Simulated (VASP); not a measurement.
# InP (R-3m) in VASP: single point with PBE

Aim: the single point of InP with PBE.

Everything below comes from runs of VASP 6.6.1. Logs are shortened: lines on timing, memory, paths and dates and some standing lists are left out, and cuts for length are marked.

## 1. The cell of the first run

The structure is trigonal, space group R-3m (No. 166). The conventional cell has a = 3.997 Å, b = 3.997 Å, c = 10.088 Å, α = 90.00°, β = 90.00°, γ = 120.00°. Within 3.8 Å of In (site symmetry -3m) lie 6 P at 2.86 Å. P (site symmetry -3m) has 6 In at 2.86 Å within 3.8 Å.

## 2. Single point, PBE (equal xy, yz and zx shear strains of +2 %)

INCAR reads:

```
PREC = Accurate ; ENCUT = 520
EDIFF = 1E-6 ; ISMEAR = -1
SIGMA = 0.03 ; LREAL = F
LASPH = T ; NELM = 80
ALGO = Normal ; ISIF = 2
LWAVE = F ; LCHARG = T
GGA = PE ; LELF = T
LVHAR = T ; NBANDS = 16
```

KPOINTS reads:

```
regular mesh
0
Gamma
  11 11 11
```

POSCAR reads:

```
InP
1.0
    0.0571000000      2.8835500000      2.8835500000
    2.8835500000      0.0571000000      2.8835500000
    2.8835500000      2.8835500000      0.0571000000
In P
1 1
Direct
    0.0000000000      0.0000000000      0.0000000000
    0.5000000000      0.5000000000      0.5000000000
```

Potentials or basis: VASP PAW PBE potentials, release 64 (In_d, P).

Command:

```
cat potpaw_PBE.64/In_d/POTCAR potpaw_PBE.64/P/POTCAR > POTCAR
mpirun -np 1 vasp_std > vasp.out
```

OUTCAR:

```text
PREC = Accurate
   ENCUT = 520
   EDIFF = 1E-6
   ISMEAR = -1
   LREAL = F
   LASPH = T
   NELM = 80
   ISIF = 2
   GGA = PE

 ion  position               nearest neighbor table
   1  0.000  0.000  0.000-   2 2.86   2 2.86   2 2.86   2 2.86   2 2.86   2 2.86
   2  0.500  0.500  0.500-   1 2.86   1 2.86   1 2.86   1 2.86   1 2.86   1 2.86

  LATTYP: Found a trigonal (rhomboedric) cell.
 ALAT       =     4.0783552586
 COS(alpha) =     0.5197000882

  Lattice vectors:

 A1 = (   0.0571000000,   2.8835500000,   2.8835500000)
 A2 = (   2.8835500000,   0.0571000000,   2.8835500000)
 A3 = (   2.8835500000,   2.8835500000,   0.0571000000)

Analysis of symmetry for initial positions (statically):
=====================================================================
 Subroutine PRICEL returns:
 Original cell was already a primitive cell.

 Routine SETGRP: Setting up the symmetry group for a
 trigonal (rhombohedral) supercell.

 Subroutine GETGRP returns: Found 12 space group operations
 (whereof 12 operations were pure point group operations)
 out of a pool of 12 trial point group operations.

The static configuration has the point symmetry D_3d.

Analysis of symmetry for dynamics (positions and initial velocities):
=====================================================================
 Subroutine PRICEL returns:
 Original cell was already a primitive cell.

 Routine SETGRP: Setting up the symmetry group for a
 trigonal (rhombohedral) supercell.

 Subroutine GETGRP returns: Found 12 space group operations
 (whereof 12 operations were pure point group operations)
 out of a pool of 12 trial point group operations.

The dynamic configuration has the point symmetry D_3d.

 Subroutine INISYM returns: Found 12 space group operations
 (whereof 12 operations are pure point group operations),
 and found     1 'primitive' translations

----------------------------------------------------------------------------------------

                                     Primitive cell

  volume of cell :      46.5285

  direct lattice vectors                    reciprocal lattice vectors
     0.057100000  2.883550000  2.883550000    -0.178634669  0.175166035  0.175166035
     2.883550000  0.057100000  2.883550000     0.175166035 -0.178634669  0.175166035
     2.883550000  2.883550000  0.057100000     0.175166035  0.175166035 -0.178634669

  length of vectors
     4.078355259  4.078355259  4.078355259     0.305412221  0.305412221  0.305412221

  position of ions in fractional coordinates (direct lattice)
     0.000000000  0.000000000  0.000000000
     0.500000000  0.500000000  0.500000000

  ion indices of the primitive-cell ions
   primitive index   ion index
                 1           1
                 2           2

----------------------------------------------------------------------------------------

 KPOINTS: regular mesh

Automatic generation of k-mesh.
 Grid dimensions read from file:
 generate k-points for:   11   11   11

 Generating k-lattice:

  Cartesian coordinates                     Fractional coordinates (reciprocal lattice)
    -0.016239515  0.015924185  0.015924185     0.090909091  0.000000000  0.000000000
     0.015924185 -0.016239515  0.015924185     0.000000000  0.090909091  0.000000000
     0.015924185  0.015924185 -0.016239515     0.000000000  0.000000000  0.090909091

  Length of vectors
     0.027764747  0.027764747  0.027764747

  Shift w.r.t. Gamma in fractional coordinates (k-lattice)
     0.000000000  0.000000000  0.000000000

 Subroutine IBZKPT returns following result:
 ===========================================

 Found    146 irreducible k-points:

 Following reciprocal coordinates:
            Coordinates               Weight
  0.000000  0.000000  0.000000      1.000000
  0.090909  0.000000  0.000000      6.000000
  0.181818 -0.000000  0.000000      6.000000
  0.272727 -0.000000 -0.000000      6.000000
  0.363636 -0.000000 -0.000000      6.000000
  0.454545 -0.000000 -0.000000      6.000000
[... 16 lines left out ...]
 -0.272727  0.181818  0.000000     12.000000
 -0.181818  0.181818  0.000000      6.000000
 [... further k-points ...]
   k-points           NKPTS =    146   k-points in BZ     NKDIM =    146   number of bands    NBANDS=     16
   number of dos      NEDOS =    301   number of ions     NIONS =      2
   total plane-waves  NPLWV =  27000
   dimension x,y,z NGX =    30 NGY =   30 NGZ =   30
   dimension x,y,z NGXF=    60 NGYF=   60 NGZF=   60
   ions per type =               1   1
   NGX,Y,Z   is equivalent  to a cutoff of  12.23, 12.23, 12.23 a.u.
   NGXF,Y,Z  is equivalent  to a cutoff of  24.46, 24.46, 24.46 a.u.
 SYSTEM =  unknown system
   PREC   = accura    normal or accurate (medium, high low for compatibility)
   ISTART =      0    job   : 0-new  1-cont  2-samecut
   ICHARG =      2    charge: 1-file 2-atom 10-const
   ISPIN  =      1    spin polarized calculation?
   LNONCOLLINEAR =      F non collinear calculations
   LSORBIT =      F    spin-orbit coupling
   LASPH  =      T    aspherical Exc in radial PAW
   ENCUT  =  520.0 eV  38.22 Ry    6.18 a.u.   7.58  7.58  7.58*2*pi/ulx,y,z
   NELM   =     80;   NELMIN=  2; NELMDL= -5     # of ELM steps
   EDIFF  = 0.1E-05   stopping-criterion for ELM
   LREAL  =      F    real-space projection
   EDIFFG = 0.1E-04   stopping-criterion for IOM
   NSW    =      0    number of steps for IOM
   IBRION =     -1    ionic relax: 0-MD 1-quasi-New 2-CG
   NFREE  =      0    steps in history (QN), initial steepest desc. (CG)
   ISIF   =      2    stress and relaxation
   ISYM   =      2    0-nonsym 1-usesym 2-fastsym
   POTIM  = 0.5000    time-step for ionic-motion
   TEBEG  =    0.0;   TEEND  =   0.0 temperature during run
   PSTRESS=    0.0 pullay stress
   NELECT =      18.0000    total number of electrons
   NUPDOWN=      -1.0000    fix difference up-down
   EMIN   =  10.00;   EMAX   =-10.00  energy-range for DOS
   EFERMI =   0.00;   METHOD = LEGACY
   ISMEAR =    -1;   SIGMA  =   0.03  broadening in eV -4-tet -1-fermi 0-gaus
   EFERMI_NEDOS =   21; number of points for ismear=-14 and -15
   IALGO  =     38    algorithm
   IMIX   =      4    mixing-type and parameters
     AMIX     =   0.40;   BMIX     =  1.00
     AMIX_MAG =   1.60;   BMIX_MAG =  1.00
  volume/ion in A,a.u.               =      23.26       156.99
  Fermi-wavevector in a.u.,A,eV,Ry     =   1.192869  2.254195 19.360221  1.422936
  Thomas-Fermi vector in A             =   2.328897
   LORBIT       =      0    0 simple, 1 ext, 2 COOP (PROOUT), +10 PAW based schemes
   GGA     = PE    functional components
   LHFCALC =     F    Hartree Fock is set to
   AEXX    =    0.0000 exact exchange contribution
   IVDW    =     0    specifies the selected vdW correction
   LEPSILON=     F    determine dielectric tensor
   LRPA    =     F    only Hartree local field effects (RPA)
 non-spin polarized calculation
  energy-cutoff  :      520.00
  volume of cell :       46.53
 maximum number of plane-waves:      1276
   NGX = 15   NGY = 15   NGZ = 15

 number of electron      17.9999994 magnetization

 Free energy of the ion-electron system (eV)
  ---------------------------------------------------
  ext. energy  EPLUGINS =         0.00000000
  ---------------------------------------------------
  free energy    TOTEN  =        -7.84272183 eV

  energy without entropy =       -7.84005866  energy(sigma->0) =       -7.84139025

 E-fermi :   5.9478     XC(G=0):  -9.9795

 val. band max:        5.9469233592   @ k =   0.4545   0.2727   0.0000
 cond. band min:       5.9832677280   @ k =   0.4545  -0.0000  -0.0000
 fundamental gap:      0.0363443688
 Fermi energy:         5.9478470450

 k-point     1 :       0.0000    0.0000    0.0000
  band No.  band energies     occupation
      1      -8.1556      2.00000
      2      -8.1556      2.00000
      3      -8.1388      2.00000
      4      -8.1361      2.00000
      5      -8.1361      2.00000
      6      -5.4062      2.00000
[... 8 lines left out ...]
     15      13.8972      0.00000
     16      13.8972      0.00000

 k-point     2 :       0.0909    0.0000    0.0000
  band No.  band energies     occupation
      1      -8.1587      2.00000
      2      -8.1550      2.00000
      3      -8.1374      2.00000
      4      -8.1348      2.00000
      5      -8.1336      2.00000
      6      -5.3130      2.00000
[... 8 lines left out ...]
     15      13.6358      0.00000
     16      13.9698      0.00000

 k-point     3 :       0.1818   -0.0000    0.0000
  band No.  band energies     occupation
      1      -8.1685      2.00000
      2      -8.1603      2.00000
      3      -8.1385      2.00000
      4      -8.1247      2.00000
      5      -8.1210      2.00000
      6      -5.0394      2.00000
[... 8 lines left out ...]
     15      13.9244      0.00000
     16      14.1183      0.00000

 k-point     4 :       0.2727   -0.0000   -0.0000
  band No.  band energies     occupation
      1      -8.1821      2.00000
      2      -8.1713      2.00000
      3      -8.1404      2.00000
      4      -8.1070      2.00000
      5      -8.1037      2.00000
      6      -4.6096      2.00000
[... 8 lines left out ...]
     15      14.6270      0.00000
     16      14.9767      0.00000

 k-point     5 :       0.3636   -0.0000   -0.0000
  band No.  band energies     occupation
      1      -8.1949      2.00000
      2      -8.1822      2.00000
      3      -8.1425      2.00000
      4      -8.0899      2.00000
      5      -8.0877      2.00000
      6      -4.0920      2.00000
[... 8 lines left out ...]
     15      15.7123      0.00000
     16      16.0736      0.00000

 k-point     6 :       0.4545   -0.0000   -0.0000
  band No.  band energies     occupation
      1      -8.2025      2.00000
      2      -8.1888      2.00000
      3      -8.1439      2.00000
      4      -8.0796      2.00000
      5      -8.0781      2.00000
      6      -3.6716      2.00000
[... 8 lines left out ...]
     15      16.6877      0.00000
     16      17.1325      0.00000

 k-point     7 :       0.0909    0.0909   -0.0000
  band No.  band energies     occupation
      1      -8.1639      2.00000
      2      -8.1521      2.00000
      3      -8.1407      2.00000
      4      -8.1320      2.00000
      5      -8.1309      2.00000
      6      -5.2822      2.00000
[... 8 lines left out ...]
     15      14.5704      0.00000
     16      14.6941      0.00000

 k-point     8 :       0.1818    0.0909    0.0000
  band No.  band energies     occupation
      1      -8.1748      2.00000
      2      -8.1536      2.00000
      3      -8.1427      2.00000
      4      -8.1250      2.00000
      5      -8.1203      2.00000
      6      -5.0666      2.00000
[... 8 lines left out ...]
     15      14.6392      0.00000
     16      14.9142      0.00000

 k-point     9 :       0.2727    0.0909    0.0000
  band No.  band energies     occupation
      1      -8.1882      2.00000
      2      -8.1636      2.00000
      3      -8.1419      2.00000
      4      -8.1147      2.00000
      5      -8.1029      2.00000
      6      -4.6841      2.00000
[... 8 lines left out ...]
     15      15.0117      0.00000
     16      15.3661      0.00000
[... 172 lines left out ...]
 k-point    19 :       0.3636    0.1818    0.0000
  band No.  band energies     occupation
      1      -8.2364      2.00000
      2      -8.1559      2.00000
      3      -8.1482      2.00000
      4      -8.1002      2.00000
      5      -8.0834      2.00000
      6      -4.1068      2.00000
[... 8 lines left out ...]
     15      16.6302      0.00000
     16      17.0528      0.00000

 k-point    20 :       0.4545    0.1818    0.0000
  band No.  band energies     occupation
      1      -8.2433      2.00000
      2      -8.1684      2.00000
      3      -8.1404      2.00000
      4      -8.0970      2.00000
      5      -8.0736      2.00000
      6      -3.6111      2.00000
[... 8 lines left out ...]
     15      17.3012      0.00000
     16      17.9431      0.00000

 k-point    21 :      -0.4545    0.1818   -0.0000
  band No.  band energies     occupation
      1      -8.2385      2.00000
      2      -8.1792      2.00000
      3      -8.1328      2.00000
      4      -8.0959      2.00000
      5      -8.0738      2.00000
      6      -3.3188      2.00000
[... 8 lines left out ...]
     15      16.7056      0.00000
     16      17.5254      0.00000

 k-point    22 :      -0.3636    0.1818   -0.0000
  band No.  band energies     occupation
      1      -8.2232      2.00000
      2      -8.1855      2.00000
      3      -8.1301      2.00000
      4      -8.0955      2.00000
      5      -8.0829      2.00000
      6      -3.4813      2.00000
[... 8 lines left out ...]
     15      15.8004      0.00000
     16      17.2458      0.00000

 k-point    23 :      -0.2727    0.1818    0.0000
  band No.  band energies     occupation
      1      -8.2016      2.00000
      2      -8.1862      2.00000
      3      -8.1330      2.00000
      4      -8.0993      2.00000
      5      -8.0944      2.00000
      6      -3.9492      2.00000
[... 8 lines left out ...]
     15      15.7727      0.00000
     16      18.1357      0.00000

 k-point    24 :      -0.1818    0.1818    0.0000
  band No.  band energies     occupation
      1      -8.1825      2.00000
      2      -8.1796      2.00000
      3      -8.1376      2.00000
      4      -8.1119      2.00000
      5      -8.1006      2.00000
      6      -4.4429      2.00000
[... 8 lines left out ...]
     15      15.5909      0.00000
     16      16.9060      0.00000

 [... further k-points ...]
[... 5 lines left out ...]
  --------------------------------------------------------------------------------------
  -------------------------------------------------------------------------------------
  Total       -1.5613641     -1.5613641     -1.5613641     -0.1781436     -0.1781436     -0.1781436
  in kB      -53.7645332    -53.7645332    -53.7645332     -6.1342573     -6.1342573     -6.1342573
  external PRESSURE =     -53.7645332 kB  Pullay stress =       0.0000000 kB

 VOLUME and BASIS-vectors are now :
 -----------------------------------------------------------------------------
  energy-cutoff  :      520.00
  volume of cell :       46.53
      direct lattice vectors                 reciprocal lattice vectors
     0.057100000  2.883550000  2.883550000    -0.178634669  0.175166035  0.175166035
     2.883550000  0.057100000  2.883550000     0.175166035 -0.178634669  0.175166035
     2.883550000  2.883550000  0.057100000     0.175166035  0.175166035 -0.178634669

 POSITION                                       TOTAL-FORCE (eV/Angst)
 -----------------------------------------------------------------------------------
      0.00000      0.00000      0.00000        -0.000000      0.000000     -0.000000
      2.91210      2.91210      2.91210         0.000000     -0.000000      0.000000
 -----------------------------------------------------------------------------------
    total drift:                               -0.000000      0.000000      0.000000

  FREE ENERGIE OF THE ION-ELECTRON SYSTEM (eV)
  ---------------------------------------------------
  free  energy   TOTEN  =        -7.8427218338 eV

  energy  without entropy=       -7.8400586633  energy(sigma->0) =       -7.84139025
```

Run time: 39 s. Hardware: 1 thread of Intel Xeon 6975P-C (Granite Rapids), shared host; peak memory 0.24 GiB.

Results:

| Property | Result |
| --- | --- |
| Free energy | -7.8427 eV |
| Pressure | -5.4 GPa |
| Band gap on the k mesh | zero (bands 9 and 10 overlap by 2.23 eV) |

Caveat: the cell differs from its parent crystal (equal xy, yz and zx shear strains of +2 %); the cell stands under tension; spin-orbit coupling is left out, which moves the levels of the heavy elements.

The gap in the log of VASP goes by the Fermi energy; the results here count the filled bands.